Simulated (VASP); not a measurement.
# Hf3TlS4 (P-43m) in VASP: single point with PBE

Aim: the single point of Hf3TlS4 with PBE.

Everything below comes from runs of VASP 6.6.1. Logs are shortened: lines on timing, memory, paths and dates and some standing lists are left out, and cuts for length are marked.

### 1 The cell of the first run

The structure is cubic, space group P-43m (No. 215). The conventional cell has a = 5.633 Å, b = 5.633 Å, c = 5.633 Å, α = 90.00°, β = 90.00°, γ = 90.00°. Hf (site symmetry -42m) has 4 S at 2.64 Å and 2 Tl at 2.82 Å within 3.5 Å. Within 3.7 Å of Tl (site symmetry -43m) lie 6 Hf at 2.82 Å and 4 S at 2.91 Å. S (site symmetry 3m) has 3 Hf at 2.64 Å and 1 Tl at 2.91 Å and 3 S at 3.21 Å within 3.5 Å.

The cell was generated, and may not be a known phase.

### 2 Single point, PBE

The input, INCAR:

```
PREC     = Accurate       # precision mode
ENCUT    = 500            # plane-wave cutoff, eV
EDIFF    = 1E-6           # SCF threshold, eV
ISMEAR   = 0              # smearing method
SIGMA    = 0.2            # smearing width, eV
LREAL    = False          # projectors in reciprocal space
LASPH    = True           # aspherical terms in the spheres
NELM     = 120            # most SCF steps
ALGO     = Normal         # electronic algorithm
ISIF     = 2              # what is computed and relaxed
LWAVE    = False          # write WAVECAR
LCHARG   = False          # write CHGCAR
GGA      = PE             # functional
NBANDS   = 44             # bands
GGA_COMPAT= False
```

The input, KPOINTS:

```
Automatic mesh
0
Gamma
  3 3 3
```

The input, POSCAR:

```
Hf3TlS4
1.0
    5.6330508984      0.0000000000      0.0000000000
    0.0000000000      5.6330508984      0.0000000000
    0.0000000000      0.0000000000      5.6330508984
Hf Tl S
3 1 4
Direct
    0.0000000000      0.0000000000      0.5000000000
    0.0000000000      0.5000000000      0.0000000000
    0.5000000000      0.0000000000      0.0000000000
    0.0000000000      0.0000000000      0.0000000000
    0.2986238510      0.2986238510      0.2986238510
    0.2986238510      0.7013761490      0.7013761490
    0.7013761490      0.2986238510      0.7013761490
    0.7013761490      0.7013761490      0.2986238510
```

Potentials or basis: VASP PAW PBE potentials, release 64 (Hf_pv, Tl_d, S).

On the command line:

```sh
$ cat potpaw_PBE.64/Hf_pv/POTCAR potpaw_PBE.64/Tl_d/POTCAR potpaw_PBE.64/S/POTCAR > POTCAR
$ mpirun -np 1 vasp_std > vasp.out
```

OUTCAR:

```text
PREC = Accurate
   ENCUT = 500
   EDIFF = 1E-6
   ISMEAR = 0
   LREAL = False
   LASPH = True
   NELM = 120
   ISIF = 2
   GGA = PE

 ion  position               nearest neighbor table
   1  0.000  0.000  0.500-   5 2.64   6 2.64   7 2.64   8 2.64   4 2.82   4 2.82
   2  0.000  0.500  0.000-   5 2.64   6 2.64   7 2.64   8 2.64   4 2.82   4 2.82
   3  0.500  0.000  0.000-   5 2.64   6 2.64   7 2.64   8 2.64   4 2.82   4 2.82
   4  0.000  0.000  0.000-   1 2.82   2 2.82   3 2.82   1 2.82   2 2.82   3 2.82   8 2.91   5 2.91
                             6 2.91   7 2.91
   5  0.299  0.299  0.299-   1 2.64   2 2.64   3 2.64   4 2.91
   6  0.299  0.701  0.701-   1 2.64   2 2.64   3 2.64   4 2.91
   7  0.701  0.299  0.701-   1 2.64   2 2.64   3 2.64   4 2.91
   8  0.701  0.701  0.299-   1 2.64   2 2.64   3 2.64   4 2.91

  LATTYP: Found a simple cubic cell.
 ALAT       =     5.6330508984

  Lattice vectors:

 A1 = (   5.6330508984,   0.0000000000,   0.0000000000)
 A2 = (   0.0000000000,   5.6330508984,   0.0000000000)
 A3 = (   0.0000000000,   0.0000000000,   5.6330508984)

Analysis of symmetry for initial positions (statically):
=====================================================================
 Subroutine PRICEL returns:
 Original cell was already a primitive cell.

 Routine SETGRP: Setting up the symmetry group for a
 simple cubic supercell.

 Subroutine GETGRP returns: Found 24 space group operations
 (whereof 24 operations were pure point group operations)
 out of a pool of 48 trial point group operations.

The static configuration has the point symmetry T_d .

Analysis of symmetry for dynamics (positions and initial velocities):
=====================================================================
 Subroutine PRICEL returns:
 Original cell was already a primitive cell.

 Routine SETGRP: Setting up the symmetry group for a
 simple cubic supercell.

 Subroutine GETGRP returns: Found 24 space group operations
 (whereof 24 operations were pure point group operations)
 out of a pool of 48 trial point group operations.

The dynamic configuration has the point symmetry T_d .

 Subroutine INISYM returns: Found 24 space group operations
 (whereof 24 operations are pure point group operations),
 and found     1 'primitive' translations

----------------------------------------------------------------------------------------

                                     Primitive cell

  volume of cell :     178.7438

  direct lattice vectors                    reciprocal lattice vectors
     5.633050898  0.000000000  0.000000000     0.177523693  0.000000000  0.000000000
     0.000000000  5.633050898  0.000000000     0.000000000  0.177523693  0.000000000
     0.000000000  0.000000000  5.633050898     0.000000000  0.000000000  0.177523693

  length of vectors
     5.633050898  5.633050898  5.633050898     0.177523693  0.177523693  0.177523693

  position of ions in fractional coordinates (direct lattice)
     0.000000000  0.000000000  0.500000000
     0.000000000  0.500000000  0.000000000
     0.500000000  0.000000000  0.000000000
     0.000000000  0.000000000  0.000000000
     0.298623851  0.298623851  0.298623851
     0.298623851  0.701376149  0.701376149
     0.701376149  0.298623851  0.701376149
     0.701376149  0.701376149  0.298623851

  ion indices of the primitive-cell ions
   primitive index   ion index
                 1           1
                 2           2
                 3           3
                 4           4
                 5           5
                 6           6
                 7           7
                 8           8

----------------------------------------------------------------------------------------

 KPOINTS: Automatic mesh

Automatic generation of k-mesh.
 Grid dimensions read from file:
 generate k-points for:    3    3    3

 Generating k-lattice:

  Cartesian coordinates                     Fractional coordinates (reciprocal lattice)
     0.059174564  0.000000000  0.000000000     0.333333333  0.000000000  0.000000000
     0.000000000  0.059174564  0.000000000     0.000000000  0.333333333  0.000000000
     0.000000000  0.000000000  0.059174564     0.000000000  0.000000000  0.333333333

  Length of vectors
     0.059174564  0.059174564  0.059174564

  Shift w.r.t. Gamma in fractional coordinates (k-lattice)
     0.000000000  0.000000000  0.000000000

 Subroutine IBZKPT returns following result:
 ===========================================

 Found      4 irreducible k-points:

 Following reciprocal coordinates:
            Coordinates               Weight
  0.000000  0.000000  0.000000      1.000000
  0.333333  0.000000  0.000000      6.000000
  0.333333  0.333333  0.000000     12.000000
  0.333333  0.333333  0.333333      8.000000
   k-points           NKPTS =      4   k-points in BZ     NKDIM =      4   number of bands    NBANDS=     44
   number of dos      NEDOS =    301   number of ions     NIONS =      8
   total plane-waves  NPLWV =  74088
   dimension x,y,z NGX =    42 NGY =   42 NGZ =   42
   dimension x,y,z NGXF=    84 NGYF=   84 NGZF=   84
   ions per type =               3   1   4
   NGX,Y,Z   is equivalent  to a cutoff of  12.40, 12.40, 12.40 a.u.
   NGXF,Y,Z  is equivalent  to a cutoff of  24.79, 24.79, 24.79 a.u.
 SYSTEM =  unknown system
   PREC   = accura    normal or accurate (medium, high low for compatibility)
   ISTART =      0    job   : 0-new  1-cont  2-samecut
   ICHARG =      2    charge: 1-file 2-atom 10-const
   ISPIN  =      1    spin polarized calculation?
   LNONCOLLINEAR =      F non collinear calculations
   LSORBIT =      F    spin-orbit coupling
   LASPH  =      T    aspherical Exc in radial PAW
   ENCUT  =  500.0 eV  36.75 Ry    6.06 a.u.  10.27 10.27 10.27*2*pi/ulx,y,z
   NELM   =    120;   NELMIN=  2; NELMDL= -5     # of ELM steps
   EDIFF  = 0.1E-05   stopping-criterion for ELM
   LREAL  =      F    real-space projection
   EDIFFG = 0.1E-04   stopping-criterion for IOM
   NSW    =      0    number of steps for IOM
   IBRION =     -1    ionic relax: 0-MD 1-quasi-New 2-CG
   NFREE  =      0    steps in history (QN), initial steepest desc. (CG)
   ISIF   =      2    stress and relaxation
   ISYM   =      2    0-nonsym 1-usesym 2-fastsym
   POTIM  = 0.5000    time-step for ionic-motion
   TEBEG  =    0.0;   TEEND  =   0.0 temperature during run
   PSTRESS=    0.0 pullay stress
   NELECT =      67.0000    total number of electrons
   NUPDOWN=      -1.0000    fix difference up-down
   EMIN   =  10.00;   EMAX   =-10.00  energy-range for DOS
   EFERMI =   0.00;   METHOD = LEGACY
   ISMEAR =     0;   SIGMA  =   0.20  broadening in eV -4-tet -1-fermi 0-gaus
   EFERMI_NEDOS =   21; number of points for ismear=-14 and -15
   IALGO  =     38    algorithm
   IMIX   =      4    mixing-type and parameters
     AMIX     =   0.40;   BMIX     =  1.00
     AMIX_MAG =   1.60;   BMIX_MAG =  1.00
  volume/ion in A,a.u.               =      22.34       150.78
  Fermi-wavevector in a.u.,A,eV,Ry     =   1.180382  2.230599 18.957036  1.393303
  Thomas-Fermi vector in A             =   2.316676
   LORBIT       =      0    0 simple, 1 ext, 2 COOP (PROOUT), +10 PAW based schemes
   GGA     = PE    functional components
   LHFCALC =     F    Hartree Fock is set to
   AEXX    =    0.0000 exact exchange contribution
   IVDW    =     0    specifies the selected vdW correction
   LEPSILON=     F    determine dielectric tensor
   LRPA    =     F    only Hartree local field effects (RPA)
 non-spin polarized calculation
 Gauss-broadening in eV      SIGMA  =   0.20
  energy-cutoff  :      500.00
  volume of cell :      178.74
 maximum number of plane-waves:      4556
 NGX is ok and might be reduce to    42

 number of electron      67.0000006 magnetization

 Free energy of the ion-electron system (eV)
  ---------------------------------------------------
  ext. energy  EPLUGINS =         0.00000000
  ---------------------------------------------------
  free energy    TOTEN  =       -53.28568845 eV

  energy without entropy =      -53.14722554  energy(sigma->0) =      -53.21645700

 E-fermi :   5.2264     XC(G=0): -10.1773

 val. band max:        5.2093096071   @ k =   0.3333   0.3333   0.3333
 cond. band min:       5.6120361908   @ k =   0.3333   0.0000   0.0000
 fundamental gap:      0.4027265838
 Fermi energy:         5.2264083591

 k-point     1 :       0.0000    0.0000    0.0000
  band No.  band energies     occupation
      1     -26.3889      2.00000
      2     -26.3889      2.00000
      3     -26.3889      2.00000
      4     -26.3662      2.00000
      5     -26.3662      2.00000
      6     -26.3662      2.00000
[... 36 lines left out ...]
     43       8.0043      0.00000
     44       8.8981      0.00000

 k-point     2 :       0.3333    0.0000    0.0000
  band No.  band energies     occupation
      1     -26.3837      2.00000
      2     -26.3837      2.00000
      3     -26.3821      2.00000
      4     -26.3684      2.00000
      5     -26.3684      2.00000
      6     -26.3664      2.00000
[... 36 lines left out ...]
     43       8.2288      0.00000
     44       8.6093      0.00000

 k-point     3 :       0.3333    0.3333    0.0000
  band No.  band energies     occupation
      1     -26.3933      2.00000
      2     -26.3802      2.00000
      3     -26.3775      2.00000
      4     -26.3708      2.00000
      5     -26.3683      2.00000
      6     -26.3537      2.00000
[... 36 lines left out ...]
     43       8.6283      0.00000
     44       8.8035      0.00000

 k-point     4 :       0.3333    0.3333    0.3333
  band No.  band energies     occupation
      1     -26.3945      2.00000
      2     -26.3913      2.00000
      3     -26.3913      2.00000
      4     -26.3551      2.00000
      5     -26.3551      2.00000
      6     -26.3525      2.00000
[... 36 lines left out ...]
     43       8.0798      0.00000
     44       8.0896      0.00000

------------------------ aborting loop because EDIFF is reached ----------------------------------------

  FORCE on cell =-STRESS in cart. coord.  units (eV):
  Direction    XX          YY          ZZ          XY          YZ          ZX
  --------------------------------------------------------------------------------------
  -------------------------------------------------------------------------------------
  Total        0.0214218      0.0214218      0.0214218     -0.0000000      0.0000000     -0.0000000
  in kB        0.1920155      0.1920155      0.1920155     -0.0000000      0.0000000     -0.0000000
  external PRESSURE =       0.1920155 kB  Pullay stress =       0.0000000 kB

 VOLUME and BASIS-vectors are now :
 -----------------------------------------------------------------------------
  energy-cutoff  :      500.00
  volume of cell :      178.74
      direct lattice vectors                 reciprocal lattice vectors
     5.633050898  0.000000000  0.000000000     0.177523693  0.000000000  0.000000000
     0.000000000  5.633050898  0.000000000     0.000000000  0.177523693  0.000000000
     0.000000000  0.000000000  5.633050898     0.000000000  0.000000000  0.177523693

 POSITION                                       TOTAL-FORCE (eV/Angst)
 -----------------------------------------------------------------------------------
      0.00000      0.00000      2.81653         0.000000      0.000000      0.000000
      0.00000      2.81653      0.00000         0.000000      0.000000     -0.000000
      2.81653      0.00000      0.00000         0.000000      0.000000      0.000000
      0.00000      0.00000      0.00000         0.000000      0.000000      0.000000
      1.68216      1.68216      1.68216        -0.066050     -0.066050     -0.066050
      1.68216      3.95089      3.95089        -0.066050      0.066050      0.066050
      3.95089      1.68216      3.95089         0.066050     -0.066050      0.066050
      3.95089      3.95089      1.68216         0.066050      0.066050     -0.066050
 -----------------------------------------------------------------------------------
    total drift:                               -0.000000     -0.000000      0.000000

  FREE ENERGIE OF THE ION-ELECTRON SYSTEM (eV)
  ---------------------------------------------------
  free  energy   TOTEN  =       -53.2856884550 eV

  energy  without entropy=      -53.1472255403  energy(sigma->0) =      -53.21645700
```

Run time: 36 s. Hardware: 1 thread of Intel Xeon 8481C, shared host; peak memory 0.26 GiB.

What came out:

- Free energy: -53.2857 eV
- Pressure: 0.0 GPa
- Largest force: 0.114 eV/Å
- Band gap on the k mesh: zero (an odd number of electrons rules out a gap without spin polarisation)

Forces on the atoms (eV/Å):
```
Hf   0.000  0.000  0.000
Hf   0.000  0.000  0.000
Hf   0.000  0.000  0.000
Tl   0.000  0.000  0.000
S   -0.066 -0.066 -0.066
S   -0.066  0.066  0.066
S    0.066 -0.066  0.066
S    0.066  0.066 -0.066
```

Levels at points of the mesh, in eV from the Fermi level:
```
           k point  band 31  band 32  band 33  band 34  band 35  band 36  band 37  band 38
(0.00, 0.00, 0.00)    -2.71    -0.73    -0.73    -0.73     0.85     1.17     1.17     2.64
```

Caveat: the k points lie up to 0.37 Å⁻¹ apart, too coarse for converged energies and pressures of a metal; spin-orbit coupling is left out, which moves the levels of the heavy elements; an odd number of electrons without spin polarisation forces a metal; a magnetic or distorted state may lie lower.

The gap in the log of VASP goes by the Fermi energy; the results here count the filled bands.